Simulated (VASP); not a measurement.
Pt, 2 atoms in the cell. The structure is cubic, space group Fm-3m (No. 225). Conventional cell: a = 3.891 Å, b = 3.891 Å, c = 3.891 Å, α = 90.00°, β = 90.00°, γ = 90.00°. Pt (site symmetry m-3m) has 12 Pt at 2.75 Å within 3.6 Å.  This cell differs from its parent crystal: equal strain along all axes, cell held: -2.0 %.

```yaml
Program: VASP 6.6.1
Task: single point
Functional: PBE
Potentials_or_basis: VASP PAW PBE potentials, release 64 (Pt)
Cutoff: 520 eV
k_mesh: 18 × 18 × 14
Occupations: gaussian, width 0.1 eV
Spin: no spin polarisation
Dipole_correction: no
Further_INCAR_settings: ALGO = Fast; EDIFF = 1e-06; NBANDS = 17
```

Potentials or basis: VASP PAW PBE potentials, release 64 (Pt).

Launch:

```sh
$ cat potpaw_PBE.64/Pt/POTCAR > POTCAR
$ mpirun -np 1 vasp_std > vasp.out
```

Hardware: 1 thread of Intel(R) Xeon(R) Platinum 8124M CPU @ 3.00GHz (Skylake/Cascade Lake) (shared host).

Question: Estimate the wall time of this run.

Answer: Wall time 110 s on 1 thread of Intel(R) Xeon(R) Platinum 8124M CPU @ 3.00GHz (Skylake/Cascade Lake) (shared host), peak memory 0.29 GiB. Counts: scf iterations 13, k points 440.
